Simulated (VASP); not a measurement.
# Fe3Ge (Pm-3m) in VASP: a series of runs

Runs on Fe3Ge. Level: PBEsol. Tasks: single point.

Everything below comes from runs of VASP 6.6.1. Logs are shortened: lines on timing, memory, paths and dates and some standing lists are left out, and cuts for length are marked.

**1. The cell of the first run**

Symmetry: Pm-3m, No. 221, cubic system. The conventional cell has a = 3.661 Å, b = 3.661 Å, c = 3.661 Å, α = 90.00°, β = 90.00°, γ = 90.00°. Fe (site symmetry 4/mmm) has 8 Fe at 2.59 Å and 4 Ge at 2.59 Å within 3.4 Å. Ge (site symmetry m-3m) has 12 Fe at 2.59 Å within 3.4 Å.

**2. Single point, PBEsol**

INCAR

```
SYSTEM = Fe3Ge
PREC = Accurate
ENCUT = 600
EDIFF = 1E-6
ISMEAR = 0
SIGMA = 0.1
LREAL = .False.
LASPH = .True.
NELM = 120
ALGO = Normal
ISIF = 2
LWAVE = .False.
LCHARG = .False.
GGA = PS
NBANDS = 27
GGA_COMPAT = .False.
```

KPOINTS

```
Automatic mesh
0
Gamma
  12 12 12
  0 0 0
```

POSCAR

```
Fe3Ge
1.0
    3.6605005200      0.0000000000      0.0000000000
    0.0000000000      3.6605005200      0.0000000000
    0.0000000000      0.0000000000      3.6605005200
Fe Ge
3 1
Direct
    0.0000000000      0.5000000000      0.5000000000
    0.5000000000      0.5000000000      0.0000000000
    0.5000000000      0.0000000000      0.5000000000
    0.0000000000      0.0000000000      0.0000000000
```

Potentials or basis: VASP PAW PBE potentials, release 64 (Fe, Ge_d).

Started as:

```bash
cat potpaw_PBE.64/Fe/POTCAR potpaw_PBE.64/Ge_d/POTCAR > POTCAR
mpirun -np 1 vasp_std > vasp.out
```

OUTCAR:

```text
SYSTEM = Fe3Ge
   PREC = Accurate
   ENCUT = 600
   EDIFF = 1E-6
   ISMEAR = 0
   LREAL = .False.
   LASPH = .True.
   NELM = 120
   ISIF = 2
   GGA = PS

 ion  position               nearest neighbor table
   1  0.000  0.500  0.500-   2 2.59   3 2.59   4 2.59   2 2.59   4 2.59   3 2.59   4 2.59   4 2.59
                             2 2.59   3 2.59   2 2.59   3 2.59
   2  0.500  0.500  0.000-   1 2.59   3 2.59   4 2.59   1 2.59   3 2.59   3 2.59   4 2.59   3 2.59
                             1 2.59   4 2.59   1 2.59   4 2.59
   3  0.500  0.000  0.500-   1 2.59   2 2.59   4 2.59   2 2.59   4 2.59   1 2.59   2 2.59   2 2.59
                             1 2.59   4 2.59   4 2.59   1 2.59
   4  0.000  0.000  0.000-   1 2.59   2 2.59   3 2.59   1 2.59   3 2.59   1 2.59   2 2.59   1 2.59
                             2 2.59   3 2.59   3 2.59   2 2.59

  LATTYP: Found a simple cubic cell.
 ALAT       =     3.6605005200

  Lattice vectors:

 A1 = (   3.6605005200,   0.0000000000,   0.0000000000)
 A2 = (   0.0000000000,   3.6605005200,   0.0000000000)
 A3 = (   0.0000000000,   0.0000000000,   3.6605005200)

Analysis of symmetry for initial positions (statically):
=====================================================================
 Subroutine PRICEL returns:
 Original cell was already a primitive cell.

 Routine SETGRP: Setting up the symmetry group for a
 simple cubic supercell.

 Subroutine GETGRP returns: Found 48 space group operations
 (whereof 48 operations were pure point group operations)
 out of a pool of 48 trial point group operations.

The static configuration has the point symmetry O_h .

Analysis of symmetry for dynamics (positions and initial velocities):
=====================================================================
 Subroutine PRICEL returns:
 Original cell was already a primitive cell.

 Routine SETGRP: Setting up the symmetry group for a
 simple cubic supercell.

 Subroutine GETGRP returns: Found 48 space group operations
 (whereof 48 operations were pure point group operations)
 out of a pool of 48 trial point group operations.

The dynamic configuration has the point symmetry O_h .

 Subroutine INISYM returns: Found 48 space group operations
 (whereof 48 operations are pure point group operations),
 and found     1 'primitive' translations

----------------------------------------------------------------------------------------

                                     Primitive cell

  volume of cell :      49.0480

  direct lattice vectors                    reciprocal lattice vectors
     3.660500520  0.000000000  0.000000000     0.273186684  0.000000000  0.000000000
     0.000000000  3.660500520  0.000000000     0.000000000  0.273186684  0.000000000
     0.000000000  0.000000000  3.660500520     0.000000000  0.000000000  0.273186684

  length of vectors
     3.660500520  3.660500520  3.660500520     0.273186684  0.273186684  0.273186684

  position of ions in fractional coordinates (direct lattice)
     0.000000000  0.500000000  0.500000000
     0.500000000  0.500000000  0.000000000
     0.500000000  0.000000000  0.500000000
     0.000000000  0.000000000  0.000000000

  ion indices of the primitive-cell ions
   primitive index   ion index
                 1           1
                 2           2
                 3           3
                 4           4

----------------------------------------------------------------------------------------

 KPOINTS: Automatic mesh

Automatic generation of k-mesh.
 Grid dimensions read from file:
 generate k-points for:   12   12   12

 Generating k-lattice:

  Cartesian coordinates                     Fractional coordinates (reciprocal lattice)
     0.022765557  0.000000000  0.000000000     0.083333333  0.000000000  0.000000000
     0.000000000  0.022765557  0.000000000     0.000000000  0.083333333  0.000000000
     0.000000000  0.000000000  0.022765557     0.000000000  0.000000000  0.083333333

  Length of vectors
     0.022765557  0.022765557  0.022765557

  Shift w.r.t. Gamma in fractional coordinates (k-lattice)
     0.000000000  0.000000000  0.000000000

 Subroutine IBZKPT returns following result:
 ===========================================

 Found     84 irreducible k-points:

 Following reciprocal coordinates:
            Coordinates               Weight
  0.000000  0.000000  0.000000      1.000000
  0.083333  0.000000  0.000000      6.000000
  0.166667  0.000000  0.000000      6.000000
  0.250000  0.000000  0.000000      6.000000
  0.333333  0.000000  0.000000      6.000000
  0.416667  0.000000  0.000000      6.000000
[... 16 lines left out ...]
  0.333333  0.333333  0.000000     12.000000
  0.416667  0.333333  0.000000     24.000000
 [... further k-points ...]
   k-points           NKPTS =     84   k-points in BZ     NKDIM =     84   number of bands    NBANDS=     27
   number of dos      NEDOS =    301   number of ions     NIONS =      4
   total plane-waves  NPLWV =  27000
   dimension x,y,z NGX =    30 NGY =   30 NGZ =   30
   dimension x,y,z NGXF=    60 NGYF=   60 NGZF=   60
   ions per type =               3   1
   NGX,Y,Z   is equivalent  to a cutoff of  13.62, 13.62, 13.62 a.u.
   NGXF,Y,Z  is equivalent  to a cutoff of  27.25, 27.25, 27.25 a.u.
 SYSTEM =  Fe3Ge
   PREC   = accura    normal or accurate (medium, high low for compatibility)
   ISTART =      0    job   : 0-new  1-cont  2-samecut
   ICHARG =      2    charge: 1-file 2-atom 10-const
   ISPIN  =      1    spin polarized calculation?
   LNONCOLLINEAR =      F non collinear calculations
   LSORBIT =      F    spin-orbit coupling
   LASPH  =      T    aspherical Exc in radial PAW
   ENCUT  =  600.0 eV  44.10 Ry    6.64 a.u.   7.31  7.31  7.31*2*pi/ulx,y,z
   NELM   =    120;   NELMIN=  2; NELMDL= -5     # of ELM steps
   EDIFF  = 0.1E-05   stopping-criterion for ELM
   LREAL  =      F    real-space projection
   EDIFFG = 0.1E-04   stopping-criterion for IOM
   NSW    =      0    number of steps for IOM
   IBRION =     -1    ionic relax: 0-MD 1-quasi-New 2-CG
   NFREE  =      0    steps in history (QN), initial steepest desc. (CG)
   ISIF   =      2    stress and relaxation
   ISYM   =      2    0-nonsym 1-usesym 2-fastsym
   POTIM  = 0.5000    time-step for ionic-motion
   TEBEG  =    0.0;   TEEND  =   0.0 temperature during run
   PSTRESS=    0.0 pullay stress
   NELECT =      38.0000    total number of electrons
   NUPDOWN=      -1.0000    fix difference up-down
   EMIN   =  10.00;   EMAX   =-10.00  energy-range for DOS
   EFERMI =   0.00;   METHOD = LEGACY
   ISMEAR =     0;   SIGMA  =   0.10  broadening in eV -4-tet -1-fermi 0-gaus
   EFERMI_NEDOS =   21; number of points for ismear=-14 and -15
   IALGO  =     38    algorithm
   IMIX   =      4    mixing-type and parameters
     AMIX     =   0.40;   BMIX     =  1.00
     AMIX_MAG =   1.60;   BMIX_MAG =  1.00
  volume/ion in A,a.u.               =      12.26        82.75
  Fermi-wavevector in a.u.,A,eV,Ry     =   1.503588  2.841370 30.759742  2.260777
  Thomas-Fermi vector in A             =   2.614679
   LORBIT       =      0    0 simple, 1 ext, 2 COOP (PROOUT), +10 PAW based schemes
   GGA     = PS    functional components
   LHFCALC =     F    Hartree Fock is set to
   AEXX    =    0.0000 exact exchange contribution
   IVDW    =     0    specifies the selected vdW correction
   LEPSILON=     F    determine dielectric tensor
   LRPA    =     F    only Hartree local field effects (RPA)
 non-spin polarized calculation
 Gauss-broadening in eV      SIGMA  =   0.10
  energy-cutoff  :      600.00
  volume of cell :       49.05
 maximum number of plane-waves:      1666
 NGX is ok and might be reduce to    30
   NGX = 15   NGY = 15   NGZ = 15

 number of electron      38.0000012 magnetization

 Free energy of the ion-electron system (eV)
  ---------------------------------------------------
  ext. energy  EPLUGINS =         0.00000000
  ---------------------------------------------------
  free energy    TOTEN  =       -30.82868150 eV

  energy without entropy =      -30.76360927  energy(sigma->0) =      -30.79614539

 E-fermi :   6.5776     XC(G=0): -13.1131

 val. band max:        6.5736366269   @ k =   0.5000   0.5000   0.2500
 cond. band min:       6.5797344833   @ k =   0.4167   0.2500   0.1667
 fundamental gap:      0.0060978565
 Fermi energy:         6.5775531504

 k-point     1 :       0.0000    0.0000    0.0000
  band No.  band energies     occupation
      1     -17.7288      2.00000
      2     -17.7288      2.00000
      3     -17.7218      2.00000
      4     -17.7218      2.00000
      5     -17.7218      2.00000
      6      -5.0002      2.00000
[... 19 lines left out ...]
     26      14.1882      0.00000
     27      14.1882      0.00000

 k-point     2 :       0.0833    0.0000    0.0000
  band No.  band energies     occupation
      1     -17.7286      2.00000
      2     -17.7276      2.00000
      3     -17.7217      2.00000
      4     -17.7217      2.00000
      5     -17.7217      2.00000
      6      -4.9286      2.00000
[... 19 lines left out ...]
     26      14.1706      0.00000
     27      14.3489      0.00000

 k-point     3 :       0.1667    0.0000    0.0000
  band No.  band energies     occupation
      1     -17.7279      2.00000
      2     -17.7242      2.00000
      3     -17.7215      2.00000
      4     -17.7215      2.00000
      5     -17.7215      2.00000
      6      -4.7182      2.00000
[... 19 lines left out ...]
     26      14.1187      0.00000
     27      14.7533      0.00000

 k-point     4 :       0.2500    0.0000    0.0000
  band No.  band energies     occupation
      1     -17.7270      2.00000
      2     -17.7213      2.00000
      3     -17.7212      2.00000
      4     -17.7212      2.00000
      5     -17.7195      2.00000
      6      -4.3850      2.00000
[... 19 lines left out ...]
     26      14.0380      0.00000
     27      14.8255      0.00000

 k-point     5 :       0.3333    0.0000    0.0000
  band No.  band energies     occupation
      1     -17.7261      2.00000
      2     -17.7211      2.00000
      3     -17.7210      2.00000
      4     -17.7210      2.00000
      5     -17.7148      2.00000
      6      -3.9681      2.00000
[... 19 lines left out ...]
     26      13.9444      0.00000
     27      14.1783      0.00000

 k-point     6 :       0.4167    0.0000    0.0000
  band No.  band energies     occupation
      1     -17.7255      2.00000
      2     -17.7210      2.00000
      3     -17.7208      2.00000
      4     -17.7208      2.00000
      5     -17.7114      2.00000
      6      -3.5635      2.00000
[... 444 lines left out ...]
      1     -17.7249      2.00000
      2     -17.7207      2.00000
      3     -17.7206      2.00000
      4     -17.7203      2.00000
      5     -17.7072      2.00000
      6      -3.0882      2.00000
[... 19 lines left out ...]
     26      12.4484      0.00000
     27      14.2560      0.00000

 k-point    22 :       0.5000    0.2500    0.0000
  band No.  band energies     occupation
      1     -17.7251      2.00000
      2     -17.7207      2.00000
      3     -17.7206      2.00000
      4     -17.7202      2.00000
      5     -17.7061      2.00000
      6      -2.9295      2.00000
[... 19 lines left out ...]
     26      12.4281      0.00000
     27      13.8581      0.00000

 k-point    23 :       0.3333    0.3333    0.0000
  band No.  band energies     occupation
      1     -17.7259      2.00000
      2     -17.7208      2.00000
      3     -17.7205      2.00000
      4     -17.7194      2.00000
      5     -17.7069      2.00000
      6      -3.0994      2.00000
[... 19 lines left out ...]
     26      12.5693      0.00000
     27      15.4362      0.00000

 k-point    24 :       0.4167    0.3333    0.0000
  band No.  band energies     occupation
      1     -17.7269      2.00000
      2     -17.7206      2.00000
      3     -17.7205      2.00000
      4     -17.7188      2.00000
      5     -17.7042      2.00000
      6      -2.7839      2.00000
[... 19 lines left out ...]
     26      12.5991      0.00000
     27      14.8830      0.00000

 [... further k-points ...]

------------------------ aborting loop because EDIFF is reached ----------------------------------------

  FORCE on cell =-STRESS in cart. coord.  units (eV):
  Direction    XX          YY          ZZ          XY          YZ          ZX
  --------------------------------------------------------------------------------------
  -------------------------------------------------------------------------------------
  Total       -7.4932482     -7.4932482     -7.4932482     -0.0000000      0.0000000     -0.0000000
  in kB     -244.7706156   -244.7706156   -244.7706156     -0.0000000      0.0000000     -0.0000000
  external PRESSURE =    -244.7706156 kB  Pullay stress =       0.0000000 kB

 VOLUME and BASIS-vectors are now :
 -----------------------------------------------------------------------------
  energy-cutoff  :      600.00
  volume of cell :       49.05
      direct lattice vectors                 reciprocal lattice vectors
     3.660500520  0.000000000  0.000000000     0.273186684  0.000000000  0.000000000
     0.000000000  3.660500520  0.000000000     0.000000000  0.273186684  0.000000000
     0.000000000  0.000000000  3.660500520     0.000000000  0.000000000  0.273186684

 POSITION                                       TOTAL-FORCE (eV/Angst)
 -----------------------------------------------------------------------------------
      0.00000      1.83025      1.83025         0.000000      0.000000      0.000000
      1.83025      1.83025      0.00000         0.000000      0.000000      0.000000
      1.83025      0.00000      1.83025         0.000000      0.000000      0.000000
      0.00000      0.00000      0.00000         0.000000      0.000000      0.000000
 -----------------------------------------------------------------------------------
    total drift:                                0.000000      0.000000     -0.000000

  FREE ENERGIE OF THE ION-ELECTRON SYSTEM (eV)
  ---------------------------------------------------
  free  energy   TOTEN  =       -30.8286815037 eV

  energy  without entropy=      -30.7636092667  energy(sigma->0) =      -30.79614539
```

It took 3.1 min on 1 thread of Oxide Virtual Turin-like, shared host; peak memory 0.23 GiB.

Results:

```
Free energy            : -30.8287 eV
Pressure               : -24.5 GPa
Band gap on the k mesh : zero (bands 19 and 20 overlap by 0.49 eV)
```

Levels at points of the mesh, in eV from the Fermi level:
| k point | band 17 | band 18 | band 19 | band 20 | band 21 | band 22 |
| --- | --- | --- | --- | --- | --- | --- |
| (0.00, 0.00, 0.00) | -0.47 | -0.47 | 0.34 | 0.34 | 0.86 | 1.10 |
| (0.50, 0.00, 0.00) | -0.45 | -0.37 | -0.37 | -0.15 | 0.43 | 1.10 |
| (0.50, 0.50, 0.00) | -0.55 | -0.53 | -0.39 | -0.04 | 0.01 | 0.03 |
| (0.50, 0.50, 0.50) | -0.52 | -0.52 | -0.12 | -0.12 | 0.00 | 0.88 |

Caveat: the cell stands under tension; the PAW data sets were made with another functional, which shifts forces and pressure a little; the run has no spin polarisation. Spin polarisation is off, so any magnetic state and its effect on volume and gap are missing.

**3. Single point, PBEsol, collinear spin, ferromagnetic start**

INCAR

```
SYSTEM = Fe3Ge
PREC = Accurate ; ENCUT = 600
EDIFF = 1E-6 ; ISMEAR = 0
SIGMA = 0.1 ; LREAL = .False.
LASPH = .True. ; NELM = 200
ALGO = Normal ; ISIF = 2
LWAVE = .False. ; LCHARG = .False.
ISPIN = 2 ; MAGMOM = 4 4 4 0
LORBIT = 11 ; LMAXMIX = 4
GGA = PS ; NBANDS = 31
GGA_COMPAT = .False.
```

KPOINTS is that of step 2.

POSCAR is that of step 2.

Potentials or basis: VASP PAW PBE potentials, release 64 (Fe, Ge_d).

Started as:

```bash
cat potpaw_PBE.64/Fe/POTCAR potpaw_PBE.64/Ge_d/POTCAR > POTCAR
mpirun -np 1 vasp_std > vasp.out
```

Wall time 5.9 min (1 thread of Oxide Virtual Turin-like, shared host); peak memory 0.32 GiB.

The run converged. Its results:

* Free energy: -32.1296 eV
* Pressure: -11.2 GPa
* Net moment: 6.46 μB per cell
* Site moments: Fe +2.19; Ge -0.14 μB
* Valence electrons inside the program's atomic spheres: Fe 7.21; Ge 12.46

Levels at points of the mesh, in eV from the Fermi level:
Spin up:
```csv
k point,band 19,band 20,band 21,band 22,band 23,band 24,band 25,band 26
"(0.00, 0.00, 0.00)",-1.20,-1.20,-0.72,-0.36,-0.36,-0.36,2.96,6.54
"(0.50, 0.00, 0.00)",-1.86,-1.74,-1.27,-0.36,3.02,3.02,3.78,5.34
"(0.50, 0.50, 0.00)",-1.83,-1.80,-1.63,-1.40,0.23,0.23,4.92,5.52
"(0.50, 0.50, 0.50)",-1.89,-1.89,-0.66,-0.62,-0.62,-0.62,-0.14,4.04
```
Spin down:
```csv
k point,band 14,band 15,band 16,band 17,band 18,band 19
"(0.00, 0.00, 0.00)",-1.14,-1.14,0.17,0.17,0.17,1.28
"(0.50, 0.00, 0.00)",-1.03,-0.62,-0.34,0.16,0.16,0.36
"(0.50, 0.50, 0.00)",-0.88,-0.88,-0.08,0.17,0.17,0.21
"(0.50, 0.50, 0.50)",-0.89,-0.89,-0.42,0.32,0.32,0.32
```

Caveat: the cell stands under tension; the PAW data sets were made with another functional, which shifts forces and pressure a little.

**4. Single point, PBEsol, collinear spin, ferromagnetic start**

INCAR

```
SYSTEM = Fe3Ge
ALGO = Normal ; EDIFF = 1E-6
ENCUT = 600 ; GGA = PS
GGA_COMPAT = .FALSE. ; ISIF = 2
ISMEAR = 0 ; ISPIN = 2
LASPH = .TRUE. ; LCHARG = .FALSE.
LMAXMIX = 4 ; LORBIT = 11
LREAL = .FALSE. ; LWAVE = .FALSE.
MAGMOM = 0.5 0.5 0.5 0 ; NBANDS = 31
NELM = 200 ; PREC = Accurate
SIGMA = 0.1
```

KPOINTS

```
k-points
0
G
  12 12 12
  0 0 0
```

POSCAR is that of step 3.

Started as:

```bash
cat potpaw_PBE.64/Fe/POTCAR potpaw_PBE.64/Ge_d/POTCAR > POTCAR
mpirun -np 1 vasp_std > vasp.out
```

It took 9.8 min on 1 thread of Oxide Virtual Turin-like, shared host; peak memory 0.32 GiB.

The run converged. Its results:

| Property | Result |
| --- | --- |
| Free energy | -32.1296 eV |
| Pressure | -11.2 GPa |
| Net moment | 6.45 μB per cell |
| Site moments | Fe +2.19; Ge -0.14 μB |
| Valence electrons inside the program's atomic spheres | Fe 7.21; Ge 12.46 |

Levels at points of the mesh, in eV from the Fermi level:
Spin up:
| k point | band 18 | band 19 | band 20 | band 21 | band 22 | band 23 | band 24 | band 25 | band 26 | band 27 |
| --- | --- | --- | --- | --- | --- | --- | --- | --- | --- | --- |
| (0.00, 0.00, 0.00) | -1.20 | -1.20 | -1.20 | -0.72 | -0.36 | -0.36 | -0.36 | 2.96 | 6.54 | 6.54 |
| (0.50, 0.00, 0.00) | -1.86 | -1.86 | -1.74 | -1.27 | -0.36 | 3.02 | 3.02 | 3.78 | 5.34 | 5.34 |
| (0.50, 0.50, 0.00) | -2.03 | -1.83 | -1.80 | -1.63 | -1.40 | 0.23 | 0.23 | 4.92 | 5.52 | 8.06 |
| (0.50, 0.50, 0.50) | -2.22 | -1.89 | -1.89 | -0.66 | -0.62 | -0.62 | -0.62 | -0.14 | 4.04 | 4.04 |
Spin down:
| k point | band 12 | band 13 | band 14 | band 15 | band 16 | band 17 | band 18 | band 19 | band 20 | band 21 |
| --- | --- | --- | --- | --- | --- | --- | --- | --- | --- | --- |
| (0.00, 0.00, 0.00) | -2.40 | -1.14 | -1.14 | -1.14 | 0.17 | 0.17 | 0.17 | 1.28 | 1.28 | 1.44 |
| (0.50, 0.00, 0.00) | -1.71 | -1.03 | -1.03 | -0.62 | -0.34 | 0.16 | 0.16 | 0.36 | 0.38 | 1.33 |
| (0.50, 0.50, 0.00) | -1.56 | -1.56 | -0.88 | -0.88 | -0.08 | 0.17 | 0.17 | 0.21 | 0.54 | 0.60 |
| (0.50, 0.50, 0.50) | -3.35 | -0.89 | -0.89 | -0.89 | -0.42 | 0.32 | 0.32 | 0.32 | 0.60 | 0.60 |

Caveat: the cell stands under tension; the PAW data sets were made with another functional, which shifts forces and pressure a little.
